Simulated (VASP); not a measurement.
# Re (P6_3/mmc) in VASP: a series of runs, part 2 of 2

VASP 6.6.1.

## 5. Single point, PBE

INCAR

```
PREC = Accurate
ENCUT = 520
EDIFF = 1E-6
ISMEAR = 0
SIGMA = 0.1
LREAL = F
LASPH = T
NELM = 100
ALGO = Normal
ISIF = 2
LWAVE = F
LCHARG = T
GGA = PE
LELF = T
LVHAR = T
NBANDS = 14
ISYM = 0
```

KPOINTS

```
Automatic mesh
0
Gamma
  18 18 10
  0.5 0.5 0.5
```

POSCAR

```
Re
1.0
    2.7748470829      0.0000000000      0.0000000000
   -1.3874235414      2.4030880654      0.0000000000
    0.0000000000      0.0000000000      4.4841084307
Re
2
Direct
    0.3333333333      0.6666666667      0.2500000000
    0.6666666667      0.3333333333      0.7500000000
```

Potentials or basis: VASP PAW PBE potentials, release 64 (Re).

The run is started by

```
> cat potpaw_PBE.64/Re/POTCAR > POTCAR
> mpirun -np 1 vasp_std > vasp.out
```

OUTCAR:

```text
PREC = Accurate
   ENCUT = 520
   EDIFF = 1E-6
   ISMEAR = 0
   LREAL = F
   LASPH = T
   NELM = 100
   ISIF = 2
   GGA = PE
   ISYM = 0

 ion  position               nearest neighbor table
   1  0.333  0.667  0.250-   2 2.76   2 2.76   2 2.76   2 2.76   2 2.76   2 2.76
   2  0.667  0.333  0.750-   1 2.76   1 2.76   1 2.76   1 2.76   1 2.76   1 2.76

IMPORTANT INFORMATION: All symmetrisations will be switched off!
NOSYMM: (Re-)initialisation of all symmetry stuff for point group C_1.

----------------------------------------------------------------------------------------

                                     Primitive cell

  volume of cell :      29.9009

  direct lattice vectors                    reciprocal lattice vectors
     2.774847083  0.000000000  0.000000000     0.360380219  0.208065617  0.000000000
    -1.387423541  2.403088065  0.000000000     0.000000000  0.416131233  0.000000000
     0.000000000  0.000000000  4.484108431     0.000000000  0.000000000  0.223009772

  length of vectors
     2.774847083  2.774847083  4.484108431     0.416131233  0.416131233  0.223009772

  position of ions in fractional coordinates (direct lattice)
     0.333333333  0.666666667  0.250000000
     0.666666667  0.333333333  0.750000000

  ion indices of the primitive-cell ions
   primitive index   ion index
                 1           1
                 2           2

----------------------------------------------------------------------------------------

 KPOINTS: Automatic mesh

Automatic generation of k-mesh.
 Grid dimensions read from file:
 generate k-points for:   18   18   10

 Generating k-lattice:

  Cartesian coordinates                     Fractional coordinates (reciprocal lattice)
     0.020021123  0.011559201  0.000000000     0.055555556 -0.000000000  0.000000000
     0.000000000  0.023118402  0.000000000     0.000000000  0.055555556  0.000000000
     0.000000000  0.000000000  0.022300977     0.000000000  0.000000000  0.100000000

  Length of vectors
     0.023118402  0.023118402  0.022300977

  Shift w.r.t. Gamma in fractional coordinates (k-lattice)
     0.500000000  0.500000000  0.500000000

 Subroutine IBZKPT returns following result:
 ===========================================

 Found   4860 irreducible k-points:

 Following reciprocal coordinates:
            Coordinates               Weight
  0.027778  0.027778  0.050000      2.000000
 -0.027778  0.055556  0.050000      2.000000
 -0.055556  0.027778  0.050000      2.000000
 -0.027778 -0.027778  0.050000      2.000000
  0.027778 -0.055556  0.050000      2.000000
  0.055556 -0.027778  0.050000      2.000000
[... 16 lines left out ...]
  0.027778 -0.166667  0.050000      2.000000
  0.166667 -0.138889  0.050000      2.000000
 [... further k-points ...]
   k-points           NKPTS =   4860   k-points in BZ     NKDIM =   4860   number of bands    NBANDS=     14
   number of dos      NEDOS =    301   number of ions     NIONS =      2
   total plane-waves  NPLWV =  20736
   dimension x,y,z NGX =    24 NGY =   24 NGZ =   36
   dimension x,y,z NGXF=    48 NGYF=   48 NGZF=   72
   ions per type =               2
   NGX,Y,Z   is equivalent  to a cutoff of  14.38, 14.38, 13.35 a.u.
   NGXF,Y,Z  is equivalent  to a cutoff of  28.76, 28.76, 26.69 a.u.
 SYSTEM =  unknown system
   PREC   = accura    normal or accurate (medium, high low for compatibility)
   ISTART =      0    job   : 0-new  1-cont  2-samecut
   ICHARG =      2    charge: 1-file 2-atom 10-const
   ISPIN  =      1    spin polarized calculation?
   LNONCOLLINEAR =      F non collinear calculations
   LSORBIT =      F    spin-orbit coupling
   LASPH  =      T    aspherical Exc in radial PAW
   ENCUT  =  520.0 eV  38.22 Ry    6.18 a.u.   5.16  5.16  8.34*2*pi/ulx,y,z
   NELM   =    100;   NELMIN=  2; NELMDL= -5     # of ELM steps
   EDIFF  = 0.1E-05   stopping-criterion for ELM
   LREAL  =      F    real-space projection
   EDIFFG = 0.1E-04   stopping-criterion for IOM
   NSW    =      0    number of steps for IOM
   IBRION =     -1    ionic relax: 0-MD 1-quasi-New 2-CG
   NFREE  =      0    steps in history (QN), initial steepest desc. (CG)
   ISIF   =      2    stress and relaxation
   ISYM   =      0    0-nonsym 1-usesym 2-fastsym
   POTIM  = 0.5000    time-step for ionic-motion
   TEBEG  =    0.0;   TEEND  =   0.0 temperature during run
   PSTRESS=    0.0 pullay stress
   NELECT =      14.0000    total number of electrons
   NUPDOWN=      -1.0000    fix difference up-down
   EMIN   =  10.00;   EMAX   =-10.00  energy-range for DOS
   EFERMI =   0.00;   METHOD = LEGACY
   ISMEAR =     0;   SIGMA  =   0.10  broadening in eV -4-tet -1-fermi 0-gaus
   EFERMI_NEDOS =   21; number of points for ismear=-14 and -15
   IALGO  =     38    algorithm
   IMIX   =      4    mixing-type and parameters
     AMIX     =   0.40;   BMIX     =  1.00
     AMIX_MAG =   1.60;   BMIX_MAG =  1.00
  volume/ion in A,a.u.               =      14.95       100.89
  Fermi-wavevector in a.u.,A,eV,Ry     =   1.271225  2.402268 21.987205  1.616014
  Thomas-Fermi vector in A             =   2.404170
   LORBIT       =      0    0 simple, 1 ext, 2 COOP (PROOUT), +10 PAW based schemes
   GGA     = PE    functional components
   LHFCALC =     F    Hartree Fock is set to
   AEXX    =    0.0000 exact exchange contribution
   IVDW    =     0    specifies the selected vdW correction
   LEPSILON=     F    determine dielectric tensor
   LRPA    =     F    only Hartree local field effects (RPA)
 non-spin polarized calculation
 Gauss-broadening in eV      SIGMA  =   0.10
  energy-cutoff  :      520.00
  volume of cell :       29.90
 maximum number of plane-waves:       817
 NGX is ok and might be reduce to    24

 number of electron      14.0000000 magnetization

 Free energy of the ion-electron system (eV)
  ---------------------------------------------------
  ext. energy  EPLUGINS =         0.00000000
  ---------------------------------------------------
  free energy    TOTEN  =       -24.85598319 eV

  energy without entropy =      -24.84860075  energy(sigma->0) =      -24.85229197

 E-fermi :   7.6791     XC(G=0): -13.6427

 val. band max:        7.6774116174   @ k =   0.3333   0.4167   0.4500
 cond. band min:       7.6800302851   @ k =  -0.3611  -0.0000   0.4500
 fundamental gap:      0.0026186677
 Fermi energy:         7.6790607862

 k-point     1 :       0.0278    0.0278    0.0500
  band No.  band energies     occupation
      1      -1.9438      2.00000
      2       1.2730      2.00000
      3       5.8368      2.00000
      4       6.2210      2.00000
      5       6.3853      2.00000
      6       6.8667      2.00000
      7       7.0277      2.00000
      8       7.7444      0.35527
      9       7.8220      0.04327
     10       7.9883      0.00001
     11      11.0297      0.00000
     12      11.4052      0.00000
     13      17.6124      0.00000
     14      21.9458      0.00000

 k-point     2 :      -0.0278    0.0556    0.0500
  band No.  band energies     occupation
      1      -1.9438      2.00000
      2       1.2730      2.00000
      3       5.8368      2.00000
      4       6.2210      2.00000
      5       6.3853      2.00000
      6       6.8667      2.00000
      7       7.0277      2.00000
      8       7.7444      0.35527
      9       7.8220      0.04327
     10       7.9883      0.00001
     11      11.0297      0.00000
     12      11.4052      0.00000
     13      17.6124      0.00000
     14      21.9458      0.00000
[... 343 lines left out ...]
      1      -1.1197      2.00000
      2       1.9991      2.00000
      3       5.0423      2.00000
      4       5.8476      2.00000
      5       6.3757      2.00000
      6       6.9242      2.00000
      7       7.0674      2.00000
      8       7.3390      2.00000
      9       7.6949      0.82244
     10       7.7970      0.09535
     11      11.3428      0.00000
     12      13.6552      0.00000
     13      17.4992      0.00000
     14      23.5315      0.00000

 k-point    24 :       0.1667   -0.1389    0.0500
  band No.  band energies     occupation
      1      -1.1197      2.00000
      2       1.9991      2.00000
      3       5.0423      2.00000
      4       5.8476      2.00000
      5       6.3757      2.00000
      6       6.9242      2.00000
      7       7.0674      2.00000
      8       7.3390      2.00000
      9       7.6949      0.82244
     10       7.7970      0.09535
     11      11.3428      0.00000
     12      13.6552      0.00000
     13      17.4992      0.00000
     14      23.5315      0.00000

 [... further k-points ...]
[... 5 lines left out ...]
  --------------------------------------------------------------------------------------
  -------------------------------------------------------------------------------------
  Total       -0.0811405     -0.0811426     -0.1335229      0.0000016     -0.0000017      0.0000003
  in kB       -4.3477371     -4.3478518     -7.1545373      0.0000864     -0.0000920      0.0000177
  external PRESSURE =      -5.2833754 kB  Pullay stress =       0.0000000 kB

 VOLUME and BASIS-vectors are now :
 -----------------------------------------------------------------------------
  energy-cutoff  :      520.00
  volume of cell :       29.90
      direct lattice vectors                 reciprocal lattice vectors
     2.774847083  0.000000000  0.000000000     0.360380219  0.208065617  0.000000000
    -1.387423541  2.403088065  0.000000000     0.000000000  0.416131233  0.000000000
     0.000000000  0.000000000  4.484108431     0.000000000  0.000000000  0.223009772

 POSITION                                       TOTAL-FORCE (eV/Angst)
 -----------------------------------------------------------------------------------
     -0.00000      1.60206      1.12103         0.000001     -0.000000      0.000022
      1.38742      0.80103      3.36308        -0.000001      0.000000     -0.000022
 -----------------------------------------------------------------------------------
    total drift:                               -0.000001      0.000000      0.000005

  FREE ENERGIE OF THE ION-ELECTRON SYSTEM (eV)
  ---------------------------------------------------
  free  energy   TOTEN  =       -24.8559831943 eV

  energy  without entropy=      -24.8486007494  energy(sigma->0) =      -24.85229197
```

OSZICAR:

```text
N       E                     dE             d eps       ncg     rms          rms(c)
DAV:   1     0.202701791482E+02    0.20270E+02   -0.67855E+03271908   0.123E+03
DAV:   2    -0.252256233361E+02   -0.45496E+02   -0.40136E+02222176   0.280E+02
DAV:   3    -0.262755505452E+02   -0.10499E+01   -0.10213E+01213394   0.440E+01
DAV:   4    -0.262859523270E+02   -0.10402E-01   -0.10391E-01209358   0.306E+00
DAV:   5    -0.262861601976E+02   -0.20787E-03   -0.20785E-03212098   0.758E-01    0.414E+01
DAV:   6    -0.252218794950E+02    0.10643E+01   -0.84612E-01237118   0.258E+01    0.165E+01
DAV:   7    -0.248697631831E+02    0.35212E+00   -0.56404E-01239016   0.205E+01    0.711E-01
DAV:   8    -0.248568143202E+02    0.12949E-01   -0.86209E-03242746   0.107E+00    0.221E-01
DAV:   9    -0.248559628043E+02    0.85152E-03   -0.52247E-04255426   0.279E-01    0.393E-02
DAV:  10    -0.248559813358E+02   -0.18531E-04   -0.38157E-05213508   0.522E-02    0.146E-02
DAV:  11    -0.248559829454E+02   -0.16096E-05   -0.22304E-06128562   0.436E-02    0.705E-03
DAV:  12    -0.248559831943E+02   -0.24884E-06   -0.42442E-07100200   0.256E-02
   1 F= -.24855983E+02 E0= -.24852292E+02  d E =-.738244E-02
```

Run time: 11 min. Hardware: 1 thread of Intel Xeon 6975P-C (Granite Rapids), shared host; peak memory 1.7 GiB.

What came out:

| Quantity | Value |
| --- | --- |
| Free energy | -24.8560 eV |
| Pressure | -0.5 GPa |
| Band gap on the k mesh | zero (bands 7 and 8 overlap by 3.06 eV) |

Stress tensor (GPa, compression positive):
```
-0.43  0.00  0.00
 0.00 -0.43  0.00
 0.00  0.00 -0.72
```

Caveat: spin-orbit coupling is left out, which moves the levels of the heavy elements.

## 6. Overview

```tsv
task	cell	k mesh	cutoff (eV)	gap on the mesh (eV)	pressure (GPa)
single point	a = 2.775, b = 2.775, c = 4.484 Å, angles 90.0, 90.0, 120.0°, 2 atoms	18 × 18 × 10	520	none	-0.5
relaxation of cell and atoms	relaxed from a = 2.800, b = 2.800, c = 4.425 Å, angles 90.0, 90.0, 120.0°, 2 atoms	18 × 18 × 10	600	none	0.0
single point	a = 2.800, b = 2.800, c = 4.425 Å, angles 90.0, 90.0, 120.0°, 2 atoms	9 × 9 × 4	520	none	-2.2
single point	a = 2.775, b = 2.775, c = 4.484 Å, angles 90.0, 90.0, 120.0°, 2 atoms	18 × 18 × 10, shifted	520	none	-0.5
```

Alike in all rows: level PBE; potentials or basis VASP PAW PBE potentials, release 64 (Re); no spin polarisation; smearing gaussian 0.1 eV.

Caveats: spin-orbit coupling is left out, which moves the levels of the heavy elements; the stress differs along the axes, from -6 to 5 GPa (at least some runs).

Absolute energies hang on the potentials; compare differences alone.

The gap in the log of VASP goes by the Fermi energy; the results here count the filled bands.